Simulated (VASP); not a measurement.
## CoSi2: single point with PBE

CoSi2:

```
CELL_PARAMETERS angstrom
5.35963 0.00000 0.00000
0.00000 5.35963 0.00000
0.00000 0.00000 5.35963
ATOMIC_POSITIONS crystal
Co 0.00000 0.00000 0.00000
Co 0.00000 0.50000 0.50000
Co 0.50000 0.00000 0.50000
Co 0.50000 0.50000 0.00000
Si 0.25000 0.25000 0.25000
Si 0.75000 0.75000 0.75000
Si 0.25000 0.75000 0.75000
Si 0.75000 0.25000 0.25000
Si 0.75000 0.25000 0.75000
Si 0.25000 0.75000 0.25000
Si 0.75000 0.75000 0.25000
Si 0.25000 0.25000 0.75000
```

* Program: VASP 6.6.1
* Task: single point
* Functional: PBE
* Potentials or basis: VASP PAW PBE potentials, release 64 (Co, Si)
* Cutoff: 520 eV
* k mesh: 10 × 10 × 10
* Occupations: methfessel-paxton, width 0.1 eV
* Spin: no spin polarisation

| Property | Result |
| --- | --- |
| Pressure | -0.2 GPa |
| Band gap on the k mesh | zero (bands 34 and 35 overlap by 1.44 eV) |

Levels at points of the mesh, in eV from the Fermi level:
| k point | band 30 | band 31 | band 32 | band 33 | band 34 | band 35 | band 36 | band 37 | band 38 | band 39 |
| --- | --- | --- | --- | --- | --- | --- | --- | --- | --- | --- |
| (0.00, 0.00, 0.00) | -1.88 | -1.31 | -1.31 | -1.31 | 0.75 | 1.58 | 1.58 | 1.58 | 2.94 | 2.94 |
| (0.50, 0.00, 0.00) | -0.66 | -0.30 | -0.30 | -0.30 | -0.30 | -0.23 | -0.23 | 1.40 | 1.40 | 3.27 |
| (0.50, 0.50, 0.00) | -1.06 | -1.06 | -1.06 | 0.29 | 0.29 | 0.29 | 0.29 | 2.50 | 2.50 | 2.50 |
| (0.50, 0.50, 0.50) | -0.46 | -0.46 | -0.46 | -0.46 | -0.46 | -0.46 | -0.46 | 2.70 | 2.70 | 2.70 |

It took 12 min on 1 thread of AMD EPYC 7R13, with other jobs on the host, peak memory 0.4 GiB.

Caveat: the run has no spin polarisation. Spin polarisation is off, so any magnetic state and its effect on volume and gap are missing.
